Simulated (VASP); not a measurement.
Wanted: the native input for a VASP 6.6.1 run.

| Quantity | Value |
| --- | --- |
| Task | single point |
| Functional | PBE |
| Potentials or basis | VASP PAW PBE potentials, release 64 (Fe) |
| Cutoff | 600 eV |
| k mesh | 16 × 16 × 16 |
| Occupations | methfessel-paxton, width 0.6 eV |
| Spin | no spin polarisation |
| Dipole correction | no |
| Further INCAR settings | ALGO = Normal; EDIFF = 1e-06; NBANDS = 10 |

The structure of Fe lies in POSCAR:

```
Fe
1.0
   -1.3807996972      1.3807996972      1.3807996972
    1.3807996972     -1.3807996972      1.3807996972
    1.3807996972      1.3807996972     -1.3807996972
Fe
1
Direct
    0.0000000000      0.0000000000      0.0000000000
```

These files were run (other wordings do the same):

INCAR

```
PREC     = Accurate       # precision mode
ENCUT    = 600            # plane-wave cutoff, eV
EDIFF    = 1E-6           # SCF threshold, eV
ISMEAR   = 1              # smearing method
SIGMA    = 0.6            # smearing width, eV
LREAL    = F              # projectors in reciprocal space
LASPH    = T              # aspherical terms in the spheres
NELM     = 120            # most SCF steps
ALGO     = Normal         # electronic algorithm
ISIF     = 2              # what is computed and relaxed
LWAVE    = F              # write WAVECAR
LCHARG   = F              # write CHGCAR
GGA      = PE             # functional
NBANDS   = 10             # bands
GGA_COMPAT= F
```

KPOINTS

```
Automatic mesh
0
Gamma
  16 16 16
```

Potentials or basis: VASP PAW PBE potentials, release 64 (Fe).

The run is started by

```sh
$ cat potpaw_PBE.64/Fe/POTCAR > POTCAR
$ mpirun -np 1 vasp_std > vasp.out
```

Results of the run:

- Pressure: -0.2 GPa
- Band gap on the k mesh: zero (bands 4 and 5 overlap by 2.03 eV)

Caveat: so wide a smearing shifts energies and pressures; the run has no spin polarisation.

Run time: 11 s on 1 thread of Intel(R) Xeon(R) Platinum 8375C CPU @ 2.90GHz (Ice Lake) (shared host), peak memory 0.13 GiB.
